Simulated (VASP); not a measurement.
A run of VASP 6.6.1 is set up as follows.

POSCAR

```
Bi
1.0
   -2.0202919770      2.0202919770      2.0202919770
    2.0202919770     -2.0202919770      2.0202919770
    2.0202919770      2.0202919770     -2.0202919770
Bi
1
Direct
    0.0000000000      0.0000000000      0.0000000000
```

INCAR.step1

```
SYSTEM = Bi
  PREC = Accurate
  ENCUT = 520
  EDIFF = 1E-5
  ISMEAR = -1
  SIGMA = 0.05
  LREAL = .FALSE.
  LASPH = .TRUE.
  NELM = 80
  ALGO = Normal
  ISIF = 2
  LWAVE = .TRUE.
  LCHARG = .FALSE.
  GGA = PE
  NBANDS = 14
```

INCAR.step2

```
SYSTEM = Bi
  PREC = Accurate
  ENCUT = 520
  EDIFF = 1E-6
  ISMEAR = -1
  SIGMA = 0.05
  LREAL = .FALSE.
  LASPH = .TRUE.
  NELM = 80
  ALGO = Normal
  ISIF = 2
  LWAVE = .FALSE.
  LCHARG = .FALSE.
  GGA = B5
  LHFCALC = .TRUE.
  AEXX = 0.2
  AGGAX = 0.72
  AGGAC = 0.81
  ALDAC = 0.19
  PRECFOCK = Normal
  ISTART = 1
  NBANDS = 14
```

KPOINTS

```
Automatic mesh
0
G
  5 5 5
  0 0 0
```

Potentials or basis: VASP PAW PBE potentials, release 64 (Bi_d).

The run is started by

```sh
$ cat potpaw_PBE.64/Bi_d/POTCAR > POTCAR
$ cp INCAR.step1 INCAR
$ mpirun -np 1 vasp_std > vasp.out
$ cp INCAR.step2 INCAR
$ mpirun -np 1 vasp_std > vasp.out
```

(1) What does it give for the pressure?

(2) Predict the band gap on the k mesh.

Results:

(1) 0.0 GPa.

(2) zero (an odd number of electrons rules out a gap without spin polarisation).

Caveat: the k points lie up to 0.44 Å⁻¹ apart, too coarse for converged energies and pressures of a metal; the PAW data sets were made with another functional, which shifts forces and pressure a little; spin-orbit coupling is left out, which moves the levels of the heavy elements.

Run time: the B3LYP5 single point behind this took 3.9 min of wall time on one MPI rank of Intel Xeon 6975P-C (Granite Rapids). The host was shared, so the time is rough.
